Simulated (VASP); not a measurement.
# MnO (P6_3mc) in VASP: a series of runs

Runs on MnO. Level: PBE+D3(BJ). Tasks: single point, relaxation of cell and atoms.

Program: VASP 6.6.1. These are calculated values, not measurements. Logs are shortened: lines on timing, memory, paths and dates and some standing lists are left out, and cuts for length are marked.

### Step 1. The cell of the first run

Symmetry: P6_3mc, No. 186, hexagonal system. Conventional cell: a = 3.408 Å, b = 3.408 Å, c = 5.357 Å, α = 90.00°, β = 90.00°, γ = 120.00°. Mn (site symmetry 3m) has 4 O at 2.06 to 2.08 Å within 2.7 Å. O (site symmetry 3m) has 4 Mn at 2.06 to 2.08 Å within 2.7 Å.

### Step 2. Single point, PBE+D3(BJ), collinear spin, ferromagnetic start

The input, INCAR:

```
SYSTEM = MnO
PREC     = Accurate       ! precision mode
ENCUT    = 520            ! plane-wave cutoff, eV
EDIFF    = 1E-7           ! SCF threshold, eV
ISMEAR   = 0              ! smearing method
SIGMA    = 0.1            ! smearing width, eV
LREAL    = .False.        ! projectors in reciprocal space
LASPH    = .True.         ! aspherical terms in the spheres
NELM     = 150            ! most SCF steps
ALGO     = Normal         ! electronic algorithm
ISIF     = 2              ! what is computed and relaxed
LWAVE    = .False.        ! write WAVECAR
LCHARG   = .False.        ! write CHGCAR
ISPIN    = 2              ! spin polarisation
MAGMOM   = 4.22 4.22 0.25 0.25 ! initial moments
LORBIT   = 11             ! projections on sites
LMAXMIX  = 4              ! l up to which the mixer works
GGA      = PE             ! functional
IVDW     = 12             ! dispersion correction
NBANDS   = 31             ! bands
```

The input, KPOINTS:

```
Automatic mesh
0
Gamma
  6 6 4
  0 0 0
```

The input, POSCAR:

```
MnO
1.0
    3.4078097469      0.0000000000      0.0000000000
   -1.7039048735      2.9512498121      0.0000000000
    0.0000000000      0.0000000000      5.3568462410
Mn O
2 2
Direct
    0.3333333333      0.6666666667     -0.0006875120
    0.6666666667      0.3333333333      0.4993124880
    0.3333333333      0.6666666667      0.3871175120
    0.6666666667      0.3333333333      0.8871175120
```

Potentials or basis: VASP PAW PBE potentials, release 64 (Mn_pv, O).

The run is started by

```sh
cat potpaw_PBE.64/Mn_pv/POTCAR potpaw_PBE.64/O/POTCAR > POTCAR
mpirun -np 1 vasp_std > vasp.out
```

OUTCAR:

```text
SYSTEM = MnO
   PREC = Accurate
   ENCUT = 520
   EDIFF = 1E-7
   ISMEAR = 0
   LREAL = .False.
   LASPH = .True.
   NELM = 150
   ISIF = 2
   ISPIN = 2
   LORBIT = 11
   GGA = PE
   IVDW = 12
 IVDW          = 12

 ion  position               nearest neighbor table
   1  0.333  0.667  0.999-   4 2.06   4 2.06   4 2.06   3 2.08
   2  0.667  0.333  0.499-   3 2.06   3 2.06   3 2.06   4 2.08
   3  0.333  0.667  0.387-   2 2.06   2 2.06   2 2.06   1 2.08
   4  0.667  0.333  0.887-   1 2.06   1 2.06   1 2.06   2 2.08

  LATTYP: Found a hexagonal cell.
 ALAT       =     3.4078097469
 C/A-ratio  =     1.5719323081

  Lattice vectors:

 A1 = (   3.4078097469,   0.0000000000,   0.0000000000)
 A2 = (  -1.7039048735,   2.9512498121,   0.0000000000)
 A3 = (   0.0000000000,   0.0000000000,   5.3568462410)

Analysis of symmetry for initial positions (statically):
=====================================================================
 Subroutine PRICEL returns:
 Original cell was already a primitive cell.

 Routine SETGRP: Setting up the symmetry group for a
 hexagonal supercell.

 Subroutine GETGRP returns: Found 12 space group operations
 (whereof  6 operations were pure point group operations)
 out of a pool of 24 trial point group operations.

The static configuration has the point symmetry C_3v.
 The point group associated with its full space group is C_6v.

Analysis of symmetry for dynamics (positions and initial velocities):
=====================================================================
 Subroutine PRICEL returns:
 Original cell was already a primitive cell.

 Routine SETGRP: Setting up the symmetry group for a
 hexagonal supercell.

 Subroutine GETGRP returns: Found 12 space group operations
 (whereof  6 operations were pure point group operations)
 out of a pool of 24 trial point group operations.

The dynamic configuration has the point symmetry C_3v.
 The point group associated with its full space group is C_6v.

Analysis of structural, dynamic, and magnetic symmetry:
=====================================================================
 Subroutine PRICEL returns:
 Original cell was already a primitive cell.

 Routine SETGRP: Setting up the symmetry group for a
 hexagonal supercell.

 Subroutine GETGRP returns: Found 12 space group operations
 (whereof  6 operations were pure point group operations)
 out of a pool of 24 trial point group operations.

The overall configuration has the point symmetry C_3v.
 The point group associated with its full space group is C_6v.

 Subroutine INISYM returns: Found 12 space group operations
 (whereof  6 operations are pure point group operations),
 and found     1 'primitive' translations

----------------------------------------------------------------------------------------

                                     Primitive cell

  volume of cell :      53.8754

  direct lattice vectors                    reciprocal lattice vectors
     3.407809747  0.000000000  0.000000000     0.293443612  0.169419748  0.000000000
    -1.703904873  2.951249812  0.000000000     0.000000000  0.338839496  0.000000000
     0.000000000  0.000000000  5.356846241     0.000000000  0.000000000  0.186677003

  length of vectors
     3.407809747  3.407809747  5.356846241     0.338839496  0.338839496  0.186677003

  position of ions in fractional coordinates (direct lattice)
     0.333333333  0.666666667  0.999312488
     0.666666667  0.333333333  0.499312488
     0.333333333  0.666666667  0.387117512
     0.666666667  0.333333333  0.887117512

  ion indices of the primitive-cell ions
   primitive index   ion index
                 1           1
                 2           2
                 3           3
                 4           4

----------------------------------------------------------------------------------------

 KPOINTS: Automatic mesh

Automatic generation of k-mesh.
 Grid dimensions read from file:
 generate k-points for:    6    6    4

 Generating k-lattice:

  Cartesian coordinates                     Fractional coordinates (reciprocal lattice)
     0.048907269  0.028236625  0.000000000     0.166666667  0.000000000  0.000000000
     0.000000000  0.056473249  0.000000000     0.000000000  0.166666667  0.000000000
     0.000000000  0.000000000  0.046669251     0.000000000  0.000000000  0.250000000

  Length of vectors
     0.056473249  0.056473249  0.046669251

  Shift w.r.t. Gamma in fractional coordinates (k-lattice)
     0.000000000  0.000000000  0.000000000

 Subroutine IBZKPT returns following result:
 ===========================================

 Found     21 irreducible k-points:

 Following reciprocal coordinates:
            Coordinates               Weight
  0.000000  0.000000  0.000000      1.000000
  0.166667  0.000000  0.000000      6.000000
  0.333333  0.000000  0.000000      6.000000
  0.500000  0.000000  0.000000      3.000000
  0.166667  0.166667  0.000000      6.000000
  0.333333  0.166667  0.000000     12.000000
[... 13 lines left out ...]
  0.333333  0.166667  0.500000     12.000000
  0.333333  0.333333  0.500000      2.000000
   k-points           NKPTS =     21   k-points in BZ     NKDIM =     21   number of bands    NBANDS=     31
   number of dos      NEDOS =    301   number of ions     NIONS =      4
   total plane-waves  NPLWV =  31360
   dimension x,y,z NGX =    28 NGY =   28 NGZ =   40
   dimension x,y,z NGXF=    56 NGYF=   56 NGZF=   80
   ions per type =               2   2
   NGX,Y,Z   is equivalent  to a cutoff of  13.66, 13.66, 12.41 a.u.
   NGXF,Y,Z  is equivalent  to a cutoff of  27.32, 27.32, 24.83 a.u.
 SYSTEM =  MnO
   PREC   = accura    normal or accurate (medium, high low for compatibility)
   ISTART =      0    job   : 0-new  1-cont  2-samecut
   ICHARG =      2    charge: 1-file 2-atom 10-const
   ISPIN  =      2    spin polarized calculation?
   LNONCOLLINEAR =      F non collinear calculations
   LSORBIT =      F    spin-orbit coupling
   LASPH  =      T    aspherical Exc in radial PAW
   ENCUT  =  520.0 eV  38.22 Ry    6.18 a.u.   6.34  6.34  9.96*2*pi/ulx,y,z
   NELM   =    150;   NELMIN=  2; NELMDL= -5     # of ELM steps
   EDIFF  = 0.1E-06   stopping-criterion for ELM
   LREAL  =      F    real-space projection
   EDIFFG = 0.1E-05   stopping-criterion for IOM
   NSW    =      0    number of steps for IOM
   IBRION =     -1    ionic relax: 0-MD 1-quasi-New 2-CG
   NFREE  =      0    steps in history (QN), initial steepest desc. (CG)
   ISIF   =      2    stress and relaxation
   ISYM   =      2    0-nonsym 1-usesym 2-fastsym
   POTIM  = 0.5000    time-step for ionic-motion
   TEBEG  =    0.0;   TEEND  =   0.0 temperature during run
   PSTRESS=    0.0 pullay stress
   NELECT =      38.0000    total number of electrons
   NUPDOWN=      -1.0000    fix difference up-down
   EMIN   =  10.00;   EMAX   =-10.00  energy-range for DOS
   EFERMI =   0.00;   METHOD = LEGACY
   ISMEAR =     0;   SIGMA  =   0.10  broadening in eV -4-tet -1-fermi 0-gaus
   EFERMI_NEDOS =   21; number of points for ismear=-14 and -15
   IALGO  =     38    algorithm
   IMIX   =      4    mixing-type and parameters
     AMIX     =   0.40;   BMIX     =  1.00
     AMIX_MAG =   1.60;   BMIX_MAG =  1.00
  volume/ion in A,a.u.               =      13.47        90.89
  Fermi-wavevector in a.u.,A,eV,Ry     =   1.457267  2.753836 28.893710  2.123628
  Thomas-Fermi vector in A             =   2.574089
   LORBIT       =     11    0 simple, 1 ext, 2 COOP (PROOUT), +10 PAW based schemes
   GGA     = PE    functional components
   LHFCALC =     F    Hartree Fock is set to
   AEXX    =    0.0000 exact exchange contribution
   IVDW    =    12    specifies the selected vdW correction
   LEPSILON=     F    determine dielectric tensor
   LRPA    =     F    only Hartree local field effects (RPA)
 spin polarized calculation
 Gauss-broadening in eV      SIGMA  =   0.10
  energy-cutoff  :      520.00
  volume of cell :       53.88
 maximum number of plane-waves:      1464
 NGX is ok and might be reduce to    28

 number of electron      38.0000001 magnetization      10.1836808

 number of electron      38.0000001 magnetization       9.9900648

 Free energy of the ion-electron system (eV)
  ---------------------------------------------------
  ext. energy  EPLUGINS =         0.00000000
  ---------------------------------------------------
  free energy    TOTEN  =       -32.86431348 eV

  energy without entropy =      -32.86265206  energy(sigma->0) =      -32.86348277

 E-fermi :   5.6858     XC(G=0): -10.5025

 val. band max:        5.6513800044   @ k =   0.0000   0.0000   0.2500
 cond. band min:       5.7711476327   @ k =   0.0000   0.0000   0.0000
 fundamental gap:      0.1197676283
 Fermi energy:         5.6857973137

 spin component 1

 k-point     1 :       0.0000    0.0000    0.0000
  band No.  band energies     occupation
      1     -44.9079      1.00000
      2     -44.8744      1.00000
      3     -44.8660      1.00000
      4     -44.8660      1.00000
      5     -44.8603      1.00000
      6     -44.8603      1.00000
[... 703 lines left out ...]
     30      12.9516      0.00000
     31      18.6048      0.00000
 Fermi energy:         5.6857973137

 spin component 2

 k-point     1 :       0.0000    0.0000    0.0000
  band No.  band energies     occupation
      1     -40.1734      1.00000
      2     -40.1288      1.00000
      3     -40.1224      1.00000
      4     -40.1224      1.00000
      5     -40.1149      1.00000
      6     -40.1149      1.00000
[... 703 lines left out ...]
     30      14.7822      0.00000
     31      19.7005      0.00000

------------------------ aborting loop because EDIFF is reached ----------------------------------------

 Edisp (eV)   -1.00541

 E8    (eV) :    -0.4107

  FORCE on cell =-STRESS in cart. coord.  units (eV):
  Direction    XX          YY          ZZ          XY          YZ          ZX
  --------------------------------------------------------------------------------------
  -------------------------------------------------------------------------------------
  Total       0.18635     0.18635     0.12432    -0.00000    -0.00000     0.00000
  in kB       5.54185     5.54185     3.69708    -0.00000    -0.00000     0.00000
  external pressure =        4.93 kB  Pullay stress =        0.00 kB

 VOLUME and BASIS-vectors are now :
 -----------------------------------------------------------------------------
  energy-cutoff  :      520.00
  volume of cell :       53.88
      direct lattice vectors                 reciprocal lattice vectors
     3.407809747  0.000000000  0.000000000     0.293443612  0.169419748  0.000000000
    -1.703904873  2.951249812  0.000000000     0.000000000  0.338839496  0.000000000
     0.000000000  0.000000000  5.356846241     0.000000000  0.000000000  0.186677003

 POSITION                                       TOTAL-FORCE (eV/Angst)
 -----------------------------------------------------------------------------------
     -0.00000      1.96750      5.35316         0.000000     -0.000000     -0.001616
      1.70390      0.98375      2.67474        -0.000000     -0.000000     -0.001616
     -0.00000      1.96750      2.07373         0.000000      0.000000      0.001616
      1.70390      0.98375      4.75215         0.000000      0.000000      0.001616
 -----------------------------------------------------------------------------------
    total drift:                               -0.000000      0.000000      0.000601

  FREE ENERGIE OF THE ION-ELECTRON SYSTEM (eV)
  ---------------------------------------------------
  free  energy   TOTEN  =       -33.8697211977 eV

  energy  without entropy=      -33.8680597796  energy(sigma->0) =      -33.86889049

 total charge

# of ion       s       p       d       tot
------------------------------------------
    1        0.235   6.219   4.947  11.402
    2        0.235   6.219   4.947  11.402
    3        1.555   3.451   0.000   5.007
    4        1.555   3.451   0.000   5.007
--------------------------------------------------
tot          3.581  19.341   9.895  32.817

 magnetization (x)

# of ion       s       p       d       tot
------------------------------------------
    1        0.037   0.059   4.328   4.424
    2        0.037   0.059   4.328   4.424
    3        0.020   0.180   0.000   0.199
    4        0.020   0.180   0.000   0.199
--------------------------------------------------
tot          0.113   0.478   8.657   9.247
```

Wall time 2.2 min (1 thread of Oxide Virtual Turin-like, shared host); peak memory 0.19 GiB.

What came out:

```
Free energy                                           : -33.8697 eV
Pressure                                              : 0.5 GPa
Band gap on the k mesh                                : zero (filled and empty bands overlap)
Net moment                                            : 9.99 μB per cell
Site moments                                          : Mn +4.42; O +0.20 μB
Valence electrons inside the program's atomic spheres : Mn 11.40; O 5.01
Dispersion energy per atom                            : -0.251 eV
```

Stress tensor (GPa, compression positive):
```
0.55 0.00 0.00
0.00 0.55 0.00
0.00 0.00 0.37
```

Caveat: semilocal functionals often make such compounds metallic where correlation or magnetic order opens a gap, which also shifts bond lengths; the run started ferromagnetic, and an antiferromagnetic order may lie lower in energy. With open d or f shells a metallic result of PBE can be an artefact of self-interaction; +U or a hybrid may open a gap.

### Step 3. Relaxation of cell and atoms, PBE+D3(BJ), collinear spin, ferromagnetic start

This run uses another cell than the first one, of 13.26 Å³/atom.

The input, INCAR:

```
  ALGO = Fast
  EDIFF = 1E-6
  EDIFFG = -0.05
  ENCUT = 600
  GGA = PE
  IBRION = 2
  ISIF = 3
  ISMEAR = 0
  ISPIN = 2
  IVDW = 12
  LASPH = T
  LCHARG = F
  LMAXMIX = 4
  LORBIT = 11
  LREAL = F
  LWAVE = F
  MAGMOM = 4.22 4.22 0.25 0.25
  NELM = 150
  NSW = 90
  PREC = Accurate
  SIGMA = 0.1
```

The input, KPOINTS:

```
k-points
0
Gamma
  6 6 4
```

The input, POSCAR:

```
MnO
1.0
    3.3717000000      0.0000000000      0.0000000000
   -1.6858500000      2.9199778539      0.0000000000
    0.0000000000      0.0000000000      5.3855000000
Mn O
2 2
Direct
    0.3333333333      0.6666666667      0.0109600000
    0.6666666667      0.3333333333      0.5109600000
    0.3333333333      0.6666666667      0.3754700000
    0.6666666667      0.3333333333      0.8754700000
```

Potentials or basis: VASP PAW PBE potentials, release 64 (Mn_pv, O).

The run is started by

```sh
cat potpaw_PBE.64/Mn_pv/POTCAR potpaw_PBE.64/O/POTCAR > POTCAR
mpirun -np 1 vasp_std > vasp.out
```

Wall time 6.9 min (1 thread of Oxide Virtual Turin-like, shared host); peak memory 0.22 GiB.

It converged, with:

```yaml
Free_energy: -33.8640 eV
Relaxed_volume: 13.51 Å³/atom
Relaxed_cell: a = 3.368 Å, b = 3.368 Å, c = 5.499 Å, α = 90.00°, β = 90.00°, γ = 120.00°
Space_group_after_relaxing_to_0.1_Å: P6_3mc (No. 186)
Energy_gained_by_relaxing: 15.4 meV/atom
Ionic_steps: 4
Pressure_after_relaxing: 0.2 GPa
Largest_force_after_relaxing: 0.050 eV/Å
Band_gap_on_the_k_mesh: zero (filled and empty bands overlap)
Net_moment: 9.99 μB per cell
Site_moments: Mn +4.42; O +0.20 μB
Valence_electrons_inside_the_program's_atomic_spheres: Mn 11.40; O 5.00
Dispersion_energy_per_atom: -0.251 eV
```

Forces in eV/Å, atoms in the order of the input:
```
Mn   0.000  0.000 -0.050
Mn   0.000  0.000 -0.050
O    0.000  0.000  0.050
O    0.000  0.000  0.050
```

Stress tensor (GPa, compression positive):
```
 0.53  0.00  0.00
 0.00  0.53  0.00
 0.00  0.00 -0.48
```

The path:
```csv
step,energy change (eV),largest force (eV/Å),pressure (GPa),volume (Å³)
1,0.0000,0.6506,3.19,53.02
2,-0.0503,0.0582,-2.05,55.06
3,-0.0593,0.0961,-0.75,54.44
4,-0.0616,0.0495,0.19,54.02
```

Final structure:
```
Mn O
1.0
     3.36789    0.00000    0.00000
    -1.68395    2.91668    0.00000
     0.00000    0.00000    5.49931
Mn O
2 2
Direct
  0.33333 0.66667 0.00591
  0.66667 0.33333 0.50591
  0.33333 0.66667 0.38052
  0.66667 0.33333 0.88052
```

Levels at points of the mesh, in eV from the Fermi level:
Spin up:
| k point | band 22 | band 23 | band 24 | band 25 | band 26 | band 27 |
| --- | --- | --- | --- | --- | --- | --- |
| (0.00, 0.00, 0.00) | -0.81 | -0.17 | 0.06 | 0.06 | 3.74 | 5.23 |
| (0.50, 0.00, 0.00) | -1.90 | -0.93 | -0.80 | 3.98 | 4.38 | 5.73 |
| (0.00, 0.00, 0.50) | -0.39 | -0.39 | -0.39 | 1.13 | 1.13 | 8.13 |
| (0.50, 0.00, 0.50) | -1.30 | -1.28 | -1.28 | 3.88 | 3.88 | 6.19 |
Spin down:
| k point | band 12 | band 13 | band 14 | band 15 | band 16 | band 17 |
| --- | --- | --- | --- | --- | --- | --- |
| (0.00, 0.00, 0.00) | -4.83 | -4.69 | -4.69 | -0.04 | 1.09 | 1.09 |
| (0.50, 0.00, 0.00) | -4.68 | -4.67 | -4.57 | 0.38 | 0.71 | 1.22 |
| (0.00, 0.00, 0.50) | -4.77 | -4.77 | -4.77 | 1.50 | 1.50 | 1.50 |
| (0.50, 0.00, 0.50) | -4.74 | -4.62 | -4.62 | 0.95 | 0.95 | 1.59 |

Caveat: semilocal functionals often make such compounds metallic where correlation or magnetic order opens a gap, which also shifts bond lengths; the run started ferromagnetic, and an antiferromagnetic order may lie lower in energy; the relaxation stopped at a loose force limit of 0.05 eV/Å, so its end isn't a converged minimum. With open d or f shells a metallic result of PBE can be an artefact of self-interaction; +U or a hybrid may open a gap.

The gap in the log of VASP goes by the Fermi energy; the results here count the filled bands.